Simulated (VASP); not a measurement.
# ZrS2 (P-3m1) in VASP: single point with PBE+D3(BJ)

Aim: the single point of ZrS2 with PBE+D3(BJ).

Everything below comes from runs of VASP 6.6.1. Logs are shortened: lines on timing, memory, paths and dates and some standing lists are left out, and cuts for length are marked.

## (1) The cell of the first run

It takes space group P-3m1 (No. 164, trigonal). Conventional cell: a = 3.635 Å, b = 3.635 Å, c = 5.723 Å, α = 90.00°, β = 90.00°, γ = 120.00°. Within 3.4 Å of Zr (site symmetry -3m) lie 6 S at 2.56 Å. S (site symmetry 3m) has 3 Zr at 2.56 Å and 12 S at 3.50 to 3.64 Å within 3.7 Å.

## (2) Single point, PBE+D3(BJ)

Contents of INCAR:

```
PREC = Accurate ; ENCUT = 500
EDIFF = 1E-6 ; ISMEAR = 0
SIGMA = 0.05 ; LREAL = F
LASPH = T ; NELM = 120
ALGO = Normal ; ISIF = 2
LWAVE = F ; LCHARG = F
GGA = PE ; IVDW = 12
NBANDS = 60 ; GGA_COMPAT = F
```

Contents of KPOINTS:

```
regular mesh
0
Gamma
  6 6 6
```

Contents of POSCAR:

```
ZrS2
1.0
    1.8175098503     -3.1480194040      5.7227454322
    1.8175098503     -3.1480194040     -5.7227454322
    3.6350197006      6.2960388080      0.0000000000
Zr S
4 8
Direct
    0.5000000000      0.5000000000      0.0000000000
    0.0000000000      1.0000000000      0.0000000000
    0.5000000000      0.5000000000      0.5000000000
    0.0000000000      1.0000000000      0.5000000000
    0.4609560275      0.2057106392      0.1666666667
    0.9609560275      0.7057106392      0.1666666667
    0.4609560275      0.2057106392      0.6666666667
    0.9609560275      0.7057106392      0.6666666667
    0.0390439725      0.2942893608      0.3333333333
    0.5390439725      0.7942893608      0.3333333333
    0.0390439725      0.2942893608      0.8333333333
    0.5390439725      0.7942893608      0.8333333333
```

Potentials or basis: VASP PAW PBE potentials, release 64 (Zr_sv, S).

Command:

```
$ cat potpaw_PBE.64/Zr_sv/POTCAR potpaw_PBE.64/S/POTCAR > POTCAR
$ mpirun -np 1 vasp_std > vasp.out
```

OUTCAR:

```text
PREC = Accurate
   ENCUT = 500
   EDIFF = 1E-6
   ISMEAR = 0
   LREAL = F
   LASPH = T
   NELM = 120
   ISIF = 2
   GGA = PE
   IVDW = 12
 IVDW          = 12

 ion  position               nearest neighbor table
   1  0.500  0.500  0.000-   7 2.56  10 2.56   6 2.56  11 2.56   5 2.56  12 2.56   4 3.64   4 3.64
                             2 3.64   3 3.64   2 3.64   3 3.64
   2  0.000  0.000  0.000-   8 2.56   9 2.56   5 2.56  12 2.56  11 2.56   6 2.56   3 3.64   3 3.64
                             4 3.64   4 3.64   1 3.64   1 3.64
   3  0.500  0.500  0.500-   5 2.56  12 2.56   9 2.56   8 2.56  10 2.56   7 2.56   2 3.64   2 3.64
                             4 3.64   1 3.64   4 3.64   1 3.64
   4  0.000  0.000  0.500-   6 2.56  11 2.56  10 2.56   7 2.56   8 2.56   9 2.56   1 3.64   1 3.64
                             3 3.64   2 3.64   3 3.64   2 3.64
   5  0.461  0.206  0.167-   3 2.56   2 2.56   1 2.56
   6  0.961  0.706  0.167-   4 2.56   1 2.56   2 2.56
   7  0.461  0.206  0.667-   1 2.56   4 2.56   3 2.56
   8  0.961  0.706  0.667-   2 2.56   3 2.56   4 2.56
   9  0.039  0.294  0.333-   2 2.56   3 2.56   4 2.56
  10  0.539  0.794  0.333-   1 2.56   4 2.56   3 2.56
  11  0.039  0.294  0.833-   4 2.56   1 2.56   2 2.56
  12  0.539  0.794  0.833-   3 2.56   2 2.56   1 2.56

  LATTYP: Found a face centered orthorhombic cell.
 ALAT       =     7.2700394012
 B/A-ratio  =     1.5743368409
 C/A-ratio  =     1.7320508076

  Lattice vectors:

 A1 = (   5.4525295509,   3.1480194040,  -5.7227454322)
 A2 = (   7.2700394012,   0.0000000000,   0.0000000000)
 A3 = (   1.8175098503,  -3.1480194040,  -5.7227454322)

Analysis of symmetry for initial positions (statically):
=====================================================================
 Subroutine PRICEL returns following result:

  LATTYP: Found a hexagonal cell.
 ALAT       =     3.6350197006
 C/A-ratio  =     1.5743368409

  Lattice vectors:

 A1 = (  -1.8175098503,  -3.1480194040,   0.0000000000)
 A2 = (  -1.8175098503,   3.1480194040,   0.0000000000)
 A3 = (  -0.0000000000,   0.0000000000,  -5.7227454322)

   4 primitive cells build up your supercell.

 Routine SETGRP: Setting up the symmetry group for a
 face centered orthorhombic supercell.

 Subroutine GETGRP returns: Found  4 space group operations
 (whereof  4 operations were pure point group operations)
 out of a pool of  8 trial point group operations.

The static configuration has the point symmetry C_2h.

Analysis of symmetry for dynamics (positions and initial velocities):
=====================================================================
 Subroutine PRICEL returns following result:

  LATTYP: Found a hexagonal cell.
 ALAT       =     3.6350197006
 C/A-ratio  =     1.5743368409

  Lattice vectors:

 A1 = (  -1.8175098503,  -3.1480194040,   0.0000000000)
 A2 = (  -1.8175098503,   3.1480194040,   0.0000000000)
 A3 = (  -0.0000000000,   0.0000000000,  -5.7227454322)

   4 primitive cells build up your supercell.

 Routine SETGRP: Setting up the symmetry group for a
 face centered orthorhombic supercell.

 Subroutine GETGRP returns: Found  4 space group operations
 (whereof  4 operations were pure point group operations)
 out of a pool of  8 trial point group operations.

The dynamic configuration has the point symmetry C_2h.

 Subroutine INISYM returns: Found  4 space group operations
 (whereof  4 operations are pure point group operations),
 and found     4 'primitive' translations

----------------------------------------------------------------------------------------

                                     Primitive cell

  volume of cell :      65.4860

  direct lattice vectors                    reciprocal lattice vectors
    -1.817509850 -3.148019404  0.000000000    -0.275101673 -0.158830025  0.000000000
    -1.817509850  3.148019404  0.000000000    -0.275101673  0.158830025  0.000000000
    -0.000000000  0.000000000 -5.722745432     0.000000000  0.000000000 -0.174741304

  length of vectors
     3.635019701  3.635019701  5.722745432     0.317660050  0.317660050  0.174741304

  position of ions in fractional coordinates (direct lattice)
     0.000000000  0.000000000  0.000000000
     0.666666667  0.333333333  0.744754612
     0.333333333  0.666666667  0.255245388

  ion indices of the primitive-cell ions
   primitive index   ion index
                 1           1
                 2           5
                 3          12

----------------------------------------------------------------------------------------

 KPOINTS: regular mesh

Automatic generation of k-mesh.
 Grid dimensions read from file:
 generate k-points for:    6    6    6

 Generating k-lattice:

  Cartesian coordinates                     Fractional coordinates (reciprocal lattice)
     0.022925139 -0.013235835  0.014561775     0.166666667  0.000000000  0.000000000
     0.022925139 -0.013235835 -0.014561775     0.000000000  0.166666667  0.000000000
     0.022925139  0.013235835  0.000000000     0.000000000  0.000000000  0.166666667

  Length of vectors
     0.030212492  0.030212492  0.026471671

  Shift w.r.t. Gamma in fractional coordinates (k-lattice)
     0.000000000  0.000000000  0.000000000

 Subroutine IBZKPT returns following result:
 ===========================================

 Found     68 irreducible k-points:

 Following reciprocal coordinates:
            Coordinates               Weight
  0.000000  0.000000  0.000000      1.000000
  0.166667  0.000000  0.000000      4.000000
  0.000000 -0.166667  0.000000      4.000000
  0.333333  0.000000 -0.000000      4.000000
  0.000000 -0.333333  0.000000      4.000000
  0.500000  0.000000  0.000000      2.000000
[... 16 lines left out ...]
  0.000000 -0.166667 -0.166667      4.000000
  0.333333 -0.000000  0.166667      4.000000
 [... further k-points ...]
   k-points           NKPTS =     68   k-points in BZ     NKDIM =     68   number of bands    NBANDS=     60
   number of dos      NEDOS =    301   number of ions     NIONS =     12
   total plane-waves  NPLWV = 135000
   dimension x,y,z NGX =    50 NGY =   50 NGZ =   54
   dimension x,y,z NGXF=   100 NGYF=  100 NGZF=  108
   ions per type =               4   8
   NGX,Y,Z   is equivalent  to a cutoff of  12.26, 12.26, 12.35 a.u.
   NGXF,Y,Z  is equivalent  to a cutoff of  24.52, 24.52, 24.70 a.u.
 SYSTEM =  unknown system
   PREC   = accura    normal or accurate (medium, high low for compatibility)
   ISTART =      0    job   : 0-new  1-cont  2-samecut
   ICHARG =      2    charge: 1-file 2-atom 10-const
   ISPIN  =      1    spin polarized calculation?
   LNONCOLLINEAR =      F non collinear calculations
   LSORBIT =      F    spin-orbit coupling
   LASPH  =      T    aspherical Exc in radial PAW
   ENCUT  =  500.0 eV  36.75 Ry    6.06 a.u.  12.36 12.36 13.25*2*pi/ulx,y,z
   NELM   =    120;   NELMIN=  2; NELMDL= -5     # of ELM steps
   EDIFF  = 0.1E-05   stopping-criterion for ELM
   LREAL  =      F    real-space projection
   EDIFFG = 0.1E-04   stopping-criterion for IOM
   NSW    =      0    number of steps for IOM
   IBRION =     -1    ionic relax: 0-MD 1-quasi-New 2-CG
   NFREE  =      0    steps in history (QN), initial steepest desc. (CG)
   ISIF   =      2    stress and relaxation
   ISYM   =      2    0-nonsym 1-usesym 2-fastsym
   POTIM  = 0.5000    time-step for ionic-motion
   TEBEG  =    0.0;   TEEND  =   0.0 temperature during run
   PSTRESS=    0.0 pullay stress
   NELECT =      96.0000    total number of electrons
   NUPDOWN=      -1.0000    fix difference up-down
   EMIN   =  10.00;   EMAX   =-10.00  energy-range for DOS
   EFERMI =   0.00;   METHOD = LEGACY
   ISMEAR =     0;   SIGMA  =   0.05  broadening in eV -4-tet -1-fermi 0-gaus
   EFERMI_NEDOS =   21; number of points for ismear=-14 and -15
   IALGO  =     38    algorithm
   IMIX   =      4    mixing-type and parameters
     AMIX     =   0.40;   BMIX     =  1.00
     AMIX_MAG =   1.60;   BMIX_MAG =  1.00
  volume/ion in A,a.u.               =      21.83       147.31
  Fermi-wavevector in a.u.,A,eV,Ry     =   1.171554  2.213916 18.674530  1.372539
  Thomas-Fermi vector in A             =   2.307996
   LORBIT       =      0    0 simple, 1 ext, 2 COOP (PROOUT), +10 PAW based schemes
   GGA     = PE    functional components
   LHFCALC =     F    Hartree Fock is set to
   AEXX    =    0.0000 exact exchange contribution
   IVDW    =    12    specifies the selected vdW correction
   LEPSILON=     F    determine dielectric tensor
   LRPA    =     F    only Hartree local field effects (RPA)
 non-spin polarized calculation
 Gauss-broadening in eV      SIGMA  =   0.05
  energy-cutoff  :      500.00
  volume of cell :      261.94
 maximum number of plane-waves:      6669
 NGX is ok and might be reduce to    50
   NGX = 25   NGY = 25   NGZ = 27

 number of electron      96.0000001 magnetization

 Free energy of the ion-electron system (eV)
  ---------------------------------------------------
  ext. energy  EPLUGINS =         0.00000000
  ---------------------------------------------------
  free energy    TOTEN  =       -85.47184317 eV

  energy without entropy =      -85.47184317  energy(sigma->0) =      -85.47184317

 E-fermi :   5.4979     XC(G=0):  -9.8187

 val. band max:        5.2615997515   @ k =   0.0000   0.0000   0.0000
 cond. band min:       5.9268346793   @ k =   0.0000   0.0000   0.0000
 fundamental gap:      0.6652349278
 Fermi energy:         5.4978951646

 k-point     1 :       0.0000    0.0000    0.0000
  band No.  band energies     occupation
      1     -43.8449      2.00000
      2     -43.8234      2.00000
      3     -43.8234      2.00000
      4     -43.8234      2.00000
      5     -22.0426      2.00000
      6     -22.0424      2.00000
[... 1501 lines left out ...]
     59       8.6658      0.00000
     60       8.6895      0.00000

 [... further k-points ...]

------------------------ aborting loop because EDIFF is reached ----------------------------------------

 Edisp (eV)   -4.35751

 E8    (eV) :    -1.8506

  FORCE on cell =-STRESS in cart. coord.  units (eV):
  Direction    XX          YY          ZZ          XY          YZ          ZX
  --------------------------------------------------------------------------------------
  -------------------------------------------------------------------------------------
  Total      -0.13030    -0.13024    -0.06316    -0.00006    -0.00009    -0.00015
  in kB      -0.79699    -0.79661    -0.38633    -0.00034    -0.00054    -0.00093
  external pressure =       -0.66 kB  Pullay stress =        0.00 kB

 VOLUME and BASIS-vectors are now :
 -----------------------------------------------------------------------------
  energy-cutoff  :      500.00
  volume of cell :      261.94
      direct lattice vectors                 reciprocal lattice vectors
     1.817509850 -3.148019404  5.722745432     0.137550836 -0.079415012  0.087370652
     1.817509850 -3.148019404 -5.722745432     0.137550836 -0.079415012 -0.087370652
     3.635019701  6.296038808  0.000000000     0.137550836  0.079415012  0.000000000

 POSITION                                       TOTAL-FORCE (eV/Angst)
 -----------------------------------------------------------------------------------
      1.81751     -3.14802      0.00000         0.000000     -0.000000      0.000000
      0.00000      0.00000      0.00000         0.000000     -0.000000      0.000000
      3.63502      0.00000      0.00000         0.000000     -0.000000      0.000000
      1.81751      3.14802      0.00000         0.000000     -0.000000      0.000000
      1.81751     -1.04934      1.46070        -0.000006     -0.000004      0.003901
      3.63502     -4.19736      1.46070        -0.000006     -0.000004      0.003901
      3.63502      2.09868      1.46070        -0.000006     -0.000004      0.003901
      5.45253     -1.04934      1.46070        -0.000006     -0.000004      0.003901
      1.81751      1.04934     -1.46070         0.000006      0.000004     -0.003901
      3.63502     -2.09868     -1.46070         0.000006      0.000004     -0.003901
      3.63502      4.19736     -1.46070         0.000006      0.000004     -0.003901
      5.45253      1.04934     -1.46070         0.000006      0.000004     -0.003901
 -----------------------------------------------------------------------------------
    total drift:                               -0.000000     -0.000000      0.000000

  FREE ENERGIE OF THE ION-ELECTRON SYSTEM (eV)
  ---------------------------------------------------
  free  energy   TOTEN  =       -89.8293529955 eV

  energy  without entropy=      -89.8293529955  energy(sigma->0) =      -89.82935300
```

Wall time 15 min (1 thread of Intel Xeon 6975P-C (Granite Rapids), shared host); peak memory 0.82 GiB.

Results:

| Quantity | Value |
| --- | --- |
| Free energy | -89.8294 eV |
| Pressure | -0.1 GPa |
| Largest force | 0.004 eV/Å |
| Band gap on the k mesh | 0.67 eV |
| Dispersion energy per atom | -0.363 eV |

Forces on the atoms (eV/Å):
```
Zr   0.000  0.000  0.000
Zr   0.000  0.000  0.000
Zr   0.000  0.000  0.000
Zr   0.000  0.000  0.000
S    0.000  0.000  0.004
S    0.000  0.000  0.004
S    0.000  0.000  0.004
S    0.000  0.000  0.004
S    0.000  0.000 -0.004
S    0.000  0.000 -0.004
S    0.000  0.000 -0.004
S    0.000  0.000 -0.004
```

Caveat: semilocal functionals underestimate gaps, and a narrow one can read as zero.
